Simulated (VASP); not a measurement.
# Bi (P6_3/mmc) in VASP: relaxation of shape and atoms at fixed volume with PBEsol

Aim: the relaxation of shape and atoms at fixed volume of Bi with PBEsol.

All numbers are computed with VASP 6.6.1; they aren't measurements. Logs are shortened: lines on timing, memory, paths and dates and some standing lists are left out, and cuts for length are marked.

## (1) The cell of the first run

It takes space group P6_3/mmc (No. 194, hexagonal). The conventional cell has a = 2.730 Å, b = 2.730 Å, c = 4.670 Å, α = 90.00°, β = 90.00°, γ = 120.00°. Within 3.6 Å of Bi (site symmetry -6m2) lie 12 Bi at 2.73 to 2.82 Å.

This isn't the form of Bi at room conditions, which is rhombohedral.

## (2) Relaxation of shape and atoms at fixed volume, PBEsol

INCAR reads:

```
SYSTEM = Bi
  ALGO = Normal
  EDIFF = 1E-7
  EDIFFG = -0.005
  ENCUT = 600
  GGA = PS
  IBRION = 2
  ISIF = 4
  ISMEAR = -1
  ISYM = 0
  LASPH = .True.
  LCHARG = .False.
  LREAL = .False.
  LWAVE = .False.
  NELM = 100
  NSW = 50
  PREC = Accurate
  SIGMA = 0.1
```

KPOINTS reads:

```
Automatic mesh
0
Gamma
  12 12 7
  0.5 0.5 0.5
```

POSCAR reads:

```
Bi
1.0
    2.7303217465      0.0000000000      0.0000000000
   -1.3651608732      2.3645279930      0.0000000000
    0.0000000000      0.0000000000      4.6704973305
Bi
2
Direct
    0.3333333333      0.6666666667      0.2500000000
    0.6666666667      0.3333333333      0.7500000000
```

Potentials or basis: VASP PAW PBE potentials, release 64 (Bi_d).

Started as:

```bash
> cat potpaw_PBE.64/Bi_d/POTCAR > POTCAR
> mpirun -np 1 vasp_std > vasp.out
```

OUTCAR:

```text
SYSTEM = Bi
   EDIFF = 1E-7
   EDIFFG = -0.005
   ENCUT = 600
   GGA = PS
   IBRION = 2
   ISIF = 4
   ISMEAR = -1
   ISYM = 0
   LASPH = .True.
   LREAL = .False.
   NELM = 100
   NSW = 50
   PREC = Accurate

 ion  position               nearest neighbor table
   1  0.333  0.667  0.250-   2 2.82   2 2.82   2 2.82   2 2.82   2 2.82   2 2.82   2 3.92   2 3.92
                             2 3.92   2 3.92   2 3.92   2 3.92
   2  0.667  0.333  0.750-   1 2.82   1 2.82   1 2.82   1 2.82   1 2.82   1 2.82   1 3.92   1 3.92
                             1 3.92   1 3.92   1 3.92   1 3.92

IMPORTANT INFORMATION: All symmetrisations will be switched off!
NOSYMM: (Re-)initialisation of all symmetry stuff for point group C_1.

----------------------------------------------------------------------------------------

                                     Primitive cell

  volume of cell :      30.1524

  direct lattice vectors                    reciprocal lattice vectors
     2.730321747  0.000000000  0.000000000     0.366257201  0.211458693  0.000000000
    -1.365160873  2.364527993  0.000000000     0.000000000  0.422917387  0.000000000
     0.000000000  0.000000000  4.670497330     0.000000000  0.000000000  0.214109961

  length of vectors
     2.730321747  2.730321746  4.670497330     0.422917387  0.422917387  0.214109961

  position of ions in fractional coordinates (direct lattice)
     0.333333333  0.666666667  0.250000000
     0.666666667  0.333333333  0.750000000

  ion indices of the primitive-cell ions
   primitive index   ion index
                 1           1
                 2           2

----------------------------------------------------------------------------------------

 KPOINTS: Automatic mesh

Automatic generation of k-mesh.
 Grid dimensions read from file:
 generate k-points for:   12   12    7

 Generating k-lattice:

  Cartesian coordinates                     Fractional coordinates (reciprocal lattice)
     0.030521433  0.017621558  0.000000000     0.083333333 -0.000000000  0.000000000
     0.000000000  0.035243116  0.000000000     0.000000000  0.083333333  0.000000000
     0.000000000  0.000000000  0.030587137     0.000000000  0.000000000  0.142857143

  Length of vectors
     0.035243116  0.035243116  0.030587137

  Shift w.r.t. Gamma in fractional coordinates (k-lattice)
[... 72 lines left out ...]
     AMIX_MAG =   1.60;   BMIX_MAG =  1.00
  volume/ion in A,a.u.               =      15.08       101.74
  Fermi-wavevector in a.u.,A,eV,Ry     =   1.634336  3.088448 36.341914  2.671055
  Thomas-Fermi vector in A             =   2.725992
   LORBIT       =      0    0 simple, 1 ext, 2 COOP (PROOUT), +10 PAW based schemes
   GGA     = PS    functional components
   LHFCALC =     F    Hartree Fock is set to
   AEXX    =    0.0000 exact exchange contribution
   IVDW    =     0    specifies the selected vdW correction
   LEPSILON=     F    determine dielectric tensor
   LRPA    =     F    only Hartree local field effects (RPA)
 conjugate gradient relaxation of ions
 non-spin polarized calculation
  energy-cutoff  :      600.00
  volume of cell :       30.15
 maximum number of plane-waves:      1032
 NGX is ok and might be reduce to    24

--------------------------------------- Ionic step        1  -------------------------------------------

 number of electron      29.9999998 magnetization

 Free energy of the ion-electron system (eV)
  ---------------------------------------------------
  ext. energy  EPLUGINS =         0.00000000
  ---------------------------------------------------
  free energy    TOTEN  =         1.90022638 eV

  energy without entropy =        1.92542238  energy(sigma->0) =        1.91282438

------------------------ aborting loop because EDIFF is reached ----------------------------------------

  FORCE on cell =-STRESS in cart. coord.  units (eV):
  Direction    XX          YY          ZZ          XY          YZ          ZX
  --------------------------------------------------------------------------------------
  -------------------------------------------------------------------------------------
  Total       42.0727457     42.0727428     35.3442734     -0.0000023      0.0000001      0.0000000
  in kB     2235.5790003   2235.5788473   1878.0546446     -0.0001245      0.0000029      0.0000019
  external PRESSURE =    2116.4041641 kB  Pullay stress =       0.0000000 kB
[... 89 lines left out ...]
  FREE ENERGIE OF THE ION-ELECTRON SYSTEM (eV)
  ---------------------------------------------------
  free  energy   TOTEN  =         1.7813230279 eV

  energy  without entropy=        1.8149301231  energy(sigma->0) =        1.79812658

[... ionic steps 4 to 21 ...]

--------------------------------------- Ionic step       22  -------------------------------------------

 number of electron      30.0000001 magnetization

------------------------ aborting loop because EDIFF is reached ----------------------------------------
[... 67 lines left out ...]
--------------------------------------- Ionic step       24  -------------------------------------------

 number of electron      30.0000001 magnetization

 Free energy of the ion-electron system (eV)
  ---------------------------------------------------
  ext. energy  EPLUGINS =         0.00000000
  ---------------------------------------------------
  free energy    TOTEN  =         1.78015272 eV

  energy without entropy =        1.81116079  energy(sigma->0) =        1.79565675

 E-fermi :  20.9969     XC(G=0): -14.3946

 val. band max:       20.9765603762   @ k =  -0.2917   0.0833  -0.3571
 cond. band min:      21.0069209975   @ k =   0.0417  -0.4167   0.3571
 fundamental gap:      0.0303606212
 Fermi energy:        20.9969046968

 k-point     1 :       0.0417    0.0417    0.0714
  band No.  band energies     occupation
      1      -4.5713      2.00000
      2      -4.1648      2.00000
      3      -4.0117      2.00000
      4      -3.9989      2.00000
      5      -3.9248      2.00000
      6      -3.8722      2.00000
[... 505 lines left out ...]
      6      -3.6311      2.00000
[... 11 lines left out ...]
     18      27.9755      0.00000
     19      28.9800      0.00000

 [... further k-points ...]

------------------------ aborting loop because EDIFF is reached ----------------------------------------

  FORCE on cell =-STRESS in cart. coord.  units (eV):
  Direction    XX          YY          ZZ          XY          YZ          ZX
  --------------------------------------------------------------------------------------
  -------------------------------------------------------------------------------------
  Total       39.4948239     39.4948288     39.4988673      0.0000085      0.0000144      0.0000032
  in kB     2098.5984486   2098.5987117   2098.8133009      0.0004540      0.0007629      0.0001687
  external PRESSURE =    2098.6701537 kB  Pullay stress =       0.0000000 kB
[... 17 lines left out ...]
  FREE ENERGIE OF THE ION-ELECTRON SYSTEM (eV)
  ---------------------------------------------------
  free  energy   TOTEN  =         1.7801527222 eV

  energy  without entropy=        1.8111607861  energy(sigma->0) =        1.79565675

 reached required accuracy - stopping structural energy minimisation
```

OSZICAR:

```text
N       E                     dE             d eps       ncg     rms          rms(c)
DAV:   1     0.317682869451E+03    0.31768E+03   -0.18325E+04 58490   0.276E+03
DAV:   2     0.243468330645E+02   -0.29334E+03   -0.28785E+03 57888   0.538E+02
DAV:   3     0.235361506986E+01   -0.21993E+02   -0.21277E+02 65390   0.161E+02
[... 150 lines left out ...]
DAV:   1     0.178012622079E+01   -0.28179E-04   -0.10019E-03 66773   0.293E-01    0.245E-02
DAV:   2     0.178014378798E+01    0.17567E-04   -0.45437E-05 79130   0.110E-01    0.151E-02
DAV:   3     0.178015295811E+01    0.91701E-05   -0.20270E-05 80753   0.809E-02    0.226E-03
DAV:   4     0.178015269838E+01   -0.25972E-06   -0.41146E-06 62377   0.265E-02    0.101E-03
DAV:   5     0.178015272220E+01    0.23814E-07   -0.81831E-08 35692   0.631E-03
  24 F= 0.17801527E+01 E0= 0.17956568E+01  d E =-.999654E-05
```

CONTCAR:

```text
Bi
   1.00000000000000
     2.7834882006502850   -0.0000003153115805   -0.0000002178387259
    -1.3917443609378433    2.4105716495225096   -0.0000006474767900
    -0.0000003280313540   -0.0000014366771548    4.4937821562411466
  Bi
     2
Direct
     0.3333333058693052    0.6666667275019957    0.2500001297964856
     0.6666666941306948    0.3333332724980042    0.7499998702035144

  0.00000000E+00  0.00000000E+00  0.00000000E+00
  0.00000000E+00  0.00000000E+00  0.00000000E+00
```

Run time: 55 min. Hardware: 1 thread of Intel Xeon 6975P-C (Granite Rapids), shared host; peak memory 0.96 GiB.

What came out:

```yaml
Free_energy: 1.7802 eV
Energy_gained_by_relaxing: 60.0 meV/atom
Ionic_steps: 24
Pressure_after_relaxing: 209.9 GPa
Band_gap_on_the_k_mesh: zero (bands 15 and 16 overlap by 12.28 eV)
```

Step by step:
```
step  energy change (eV)  largest force (eV/Å)  pressure (GPa)  volume (Å³)
   1              0.0000                0.0000          211.64        30.15
   2              0.0967                0.0000          212.21        30.15
   3             -0.1189                0.0000          209.67        30.15
   4             -0.1194                0.0000          209.74        30.15
   5             -0.1150                0.0000          210.06        30.15
   6             -0.1199                0.0000          209.81        30.15
   7             -0.1200                0.0000          209.90        30.15
   8             -0.1201                0.0000          209.86        30.15
   9             -0.1201                0.0000          209.88        30.15
  10             -0.1201                0.0000          209.88        30.15
  11             -0.1201                0.0000          209.88        30.15
  12             -0.1201                0.0000          209.88        30.15
  13             -0.1201                0.0000          209.88        30.15
  14             -0.1201                0.0000          209.88        30.15
  15             -0.1201                0.0000          209.88        30.15
  16             -0.1201                0.0000          209.88        30.15
  17             -0.1201                0.0000          209.88        30.15
  18             -0.1201                0.0000          209.88        30.15
  19             -0.1201                0.0000          209.88        30.15
  20             -0.1201                0.0000          209.88        30.15
  21             -0.1201                0.0000          209.88        30.15
  22             -0.1201                0.0000          209.88        30.15
  23             -0.1201                0.0000          209.87        30.15
  24             -0.1201                0.0000          209.87        30.15
```

Final structure:
```
CELL_PARAMETERS angstrom
2.78349 0.00000 0.00000
-1.39174 2.41057 0.00000
0.00000 0.00000 4.49378
ATOMIC_POSITIONS crystal
Bi 0.33333 0.66667 0.25000
Bi 0.66667 0.33333 0.75000
```

Caveat: the PAW data sets were made with another functional, which shifts forces and pressure a little; spin-orbit coupling is left out, which moves the levels of the heavy elements.

The gap in the log of VASP goes by the Fermi energy; the results here count the filled bands.